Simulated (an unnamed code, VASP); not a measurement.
**One calculation of ZrGa3, two programs**

File INCAR:

```
  ALGO = Normal
  EDIFF = 1E-6
  ENCUT = 520
  GGA = CA
  ISIF = 2
  ISMEAR = -1
  LASPH = True
  LCHARG = False
  LREAL = False
  LWAVE = False
  NBANDS = 34
  NELM = 80
  PREC = Accurate
  SIGMA = 0.03
```

File KPOINTS:

```
k-points
0
Gamma
  12 12 12
```

POSCAR

```
ZrGa3
1.0
   -1.9855000000      1.9855000000      4.3208550000
    1.9855000000     -1.9855000000      4.3208550000
    1.9855000000      1.9855000000     -4.3208550000
Zr Ga
1 3
Direct
    0.0000000000      0.0000000000      0.0000000000
    0.5000000000      0.5000000000      0.0000000000
    0.7500000000      0.2500000000      0.5000000000
    0.2500000000      0.7500000000      0.5000000000
```

Input for the unnamed code:

```yaml
crystal:
  lattice:
    - [-1.9855, 1.9855, 4.320855]
    - [1.9855, -1.9855, 4.320855]
    - [1.9855, 1.9855, -4.320855]
  atoms:
    - { symbol: Zr, position: [0.0, 0.0, 0.0] }
    - { symbol: Ga, position: [0.5, 0.5, 0.0] }
    - { symbol: Ga, position: [0.75, 0.25, 0.5] }
    - { symbol: Ga, position: [0.25, 0.75, 0.5] }
kpoints:
  mp_grid: { grid: [12, 12, 12] }
  band_path:
    path:
      - [0.0, 0.0, 0.0]
      - [0.0, 0.0, 0.5]
      - [0.25, 0.25, 0.25]
      - [0.0, 0.5, 0.0]
      - [0.0, 0.0, 0.0]
      - [0.5, 0.5, -0.5]
      - [0.3027886319, 0.6972113681, -0.3027886319]
      - [-0.3027886319, 0.3027886319, 0.3027886319]
      - [0.0, 0.0, 0.0]
    npoints: 5
scf:
  occupations: { method: fermi_dirac, width: 0.03 }
hamiltonian:
  xc: lda
  pseudopotentials: { kind: all_electron, lapw: { basis_error: 0.001 } }
output:
  forces: true
  stress: true
  eigenvalues: true
```

Change from the starting cell: zz strain of -1 %.

Alike in both runs: task single point; functional LDA; k mesh 12 × 12 × 12; occupations fermi-dirac, width 0.03 eV; no spin polarisation.

|  | VASP | unnamed code |
| --- | --- | --- |
| version | VASP 6.6.1 | unnamed code |
| potentials or method | VASP PAW LDA potentials, release 64 (Zr_sv, Ga_d), cutoff 520 eV | all-electron LAPW, scalar-relativistic |

```csv
,VASP,unnamed code,unnamed code less VASP
pressure (GPa),-4.1,-4.3,-0.26
"traceless stress, the component that is largest in VASP (GPa)",7.33,7.34,+0.005
```

LDA's correlation is that of Perdew and Zunger in VASP and of Perdew and Wang (1992) in the unnamed code. The unnamed code ran all-electron here, and VASP with PAW potentials.

Run times:

|  | unnamed code | VASP |
| --- | --- | --- |
| wall time | 80 s | not given |
| run on | 1 thread | 1 core |
| processor | Intel Xeon 6975P-C (Granite Rapids) | Intel Xeon Platinum 8488C (Sapphire Rapids) |
| launch command | `dft run input.yaml --threads 1 --pin off --max-ram 4096MiB --backend cpu --events-out ev --progress --plain --runs-dir out` | `mpirun -np 1 vasp_std > vasp.out` |

Each run was timed once on a shared host, so it is rough. A run may also have computed things that aren't shown. The unnamed code was a development build.
